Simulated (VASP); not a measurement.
The system is LuNiC2.

```
Lu Ni C
1.0
     3.47612    0.00000    0.00000
     0.00000    2.24626    2.97747
     0.00000   -2.24626    2.97747
Lu Ni C
1 1 2
Direct
  0.00000 0.99889 0.99889
  0.50000 0.38801 0.38801
  0.50000 0.85224 0.54586
  0.50000 0.54586 0.85224
```

* Program: VASP 6.6.1
* Task: relaxation of cell and atoms
* Functional: PBEsol
* Potentials or basis: VASP PAW PBE potentials, release 64 (Lu, Ni, C)
* Cutoff: 600 eV
* k mesh: 12 × 12 × 12
* Occupations: gaussian, width 0.1 eV
* Spin: no spin polarisation

At the start: pressure -5.8 GPa; volume 11.62 Å³/atom.

Task: How do energy, volume and symmetry change on relaxing?

Result: Over 16 steps the energy falls by 7.8 meV/atom and the volume is 11.21 Å³/atom (-3.6 %); space group Amm2 (No. 38, to 0.05 Å).

Step by step:
| step | energy change (eV) | largest force (eV/Å) | pressure (GPa) | volume (Å³) |
| --- | --- | --- | --- | --- |
| 1 | 0.0000 | 0.1564 | -5.80 | 46.50 |
| 2 | -0.0025 | 0.3735 | 6.56 | 43.72 |
| 3 | -0.0281 | 0.2784 | 0.12 | 45.04 |
| 4 | -0.0217 | 0.8290 | -0.68 | 44.81 |
| 5 | -0.0300 | 0.1040 | -0.04 | 44.97 |
| 6 | -0.0311 | 0.0373 | -0.32 | 44.91 |
| 7 | -0.0311 | 0.0497 | -0.32 | 44.91 |
| 8 | -0.0312 | 0.0690 | 0.34 | 44.78 |
| 9 | -0.0313 | 0.0367 | 0.12 | 44.83 |
| 10 | -0.0313 | 0.0656 | -0.11 | 44.84 |
| 11 | -0.0313 | 0.0098 | -0.02 | 44.84 |
| 12 | -0.0313 | 0.0099 | -0.01 | 44.83 |
| 13 | -0.0313 | 0.0043 | -0.04 | 44.84 |
| 14 | -0.0313 | 0.0056 | 0.08 | 44.83 |
| 15 | -0.0313 | 0.0042 | 0.16 | 44.84 |
| 16 | -0.0313 | 0.0033 | -0.05 | 44.84 |

Final structure:
```
Lu Ni C
1.0
     3.41757    0.00000    0.00000
     0.00000    2.22968    2.94194
     0.00000   -2.22968    2.94194
Lu Ni C
1 1 2
Direct
  0.00000 0.99874 0.99874
  0.50000 0.38827 0.38827
  0.50000 0.85358 0.54441
  0.50000 0.54441 0.85358
```

Caveat: the PAW data sets were made with another functional, which shifts forces and pressure a little.

Time and hardware: the PBEsol cell relaxation behind this (4 atoms in its input) took 79 min on one MPI rank of Intel Xeon Platinum 8259CL (Skylake/Cascade Lake). Launch command: `mpirun -np 1 vasp_std > vasp.out`. The host was shared, so the time is rough.
